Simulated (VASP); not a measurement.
Input of a VASP 6.6.1 run:

Contents of INCAR:

```
SYSTEM = Al32H
PREC = Accurate
ENCUT = 520
EDIFF = 1E-6
ISMEAR = 0
SIGMA = 0.05
LREAL = Auto
LASPH = .TRUE.
NELM = 80
ALGO = Normal
ISIF = 2
LWAVE = .FALSE.
LCHARG = .FALSE.
GGA = PE
NBANDS = 70
```

Contents of KPOINTS:

```
Automatic mesh
0
G
  2 2 2
  0 0 0
```

File POSCAR:

```
Al32H
1.0
    8.1000000000      0.0000000000      0.0000000000
    0.0000000000      8.1000000000      0.0000000000
    0.0000000000      0.0000000000      8.1000000000
Al H
32 1
Direct
    0.5041490123     -0.0041490123      0.0029969136
    0.7504307407      0.2521623457      0.0016701235
    0.7486522222     -0.0015500000      0.2483413580
    0.0023743210      0.0001991358      0.0016664198
    0.2580283951      0.2419716049      0.0121400000
    0.4998008642      0.4976256790      0.0016664198
    0.7460302469      0.7539697531      0.0029813580
    0.2490279012     -0.0047539506      0.2516941975
    0.5047539506      0.2509720988      0.2516941975
    0.7454359259      0.4988171605      0.2517074074
    0.5015529630     -0.0015529630      0.5016498765
    0.7454343210      0.2509814815      0.4982951852
    0.7460382716     -0.0041611111      0.7470133333
   -0.0078440741      0.5078440741      0.0121445679
    0.2478376543      0.7495692593      0.0016701235
    0.0021535802      0.2519450617      0.2482439506
    0.2480549383      0.4978464198      0.2482439506
    0.5015500000      0.7513477778      0.2483413580
    0.0011724691     -0.0047532099      0.4983044444
    0.2480574074      0.2519425926      0.5017624691
    0.5047532099      0.4988275309      0.4983044444
    0.7486576543      0.7513423457      0.5016638272
    0.2478355556      0.0002082716      0.7483302469
    0.4997917284      0.2521644444      0.7483302469
    0.7504243210      0.4976293827      0.7483391358
    0.0011828395      0.7545640741      0.2517074074
    0.0021587654      0.4978412346      0.5017512346
    0.2490185185      0.7545656790      0.4982951852
   -0.0078459259      0.2419655556      0.7378624691
    0.2580344444      0.5078459259      0.7378624691
    0.5041611111      0.7539617284      0.7470133333
    0.0023706173      0.7495756790      0.7483391358
    0.1251954321      0.3748045679      0.8749970370
```

Potentials or basis: VASP PAW PBE potentials, release 64 (Al, H).

The run is started by

```console
$ cat potpaw_PBE.64/Al/POTCAR potpaw_PBE.64/H/POTCAR > POTCAR
$ mpirun -np 1 vasp_std > vasp.out
```

Task: Predict the pressure.

Result: 1.0 GPa.

Task: What does it give for the largest force?

Result: 0.025 eV/Å.

Stress tensor (GPa, compression positive):
```
1.08 0.00 0.00
0.00 1.08 0.00
0.00 0.00 0.71
```

Caveat: the k points lie up to 0.39 Å⁻¹ apart, too coarse for converged energies and pressures of a metal.

Cost: the PBE single point behind this (33 atoms in its input) needed 3.4 min of wall time on one MPI rank of Intel Xeon Platinum 8488C (Sapphire Rapids). The host was shared, so the time is rough.
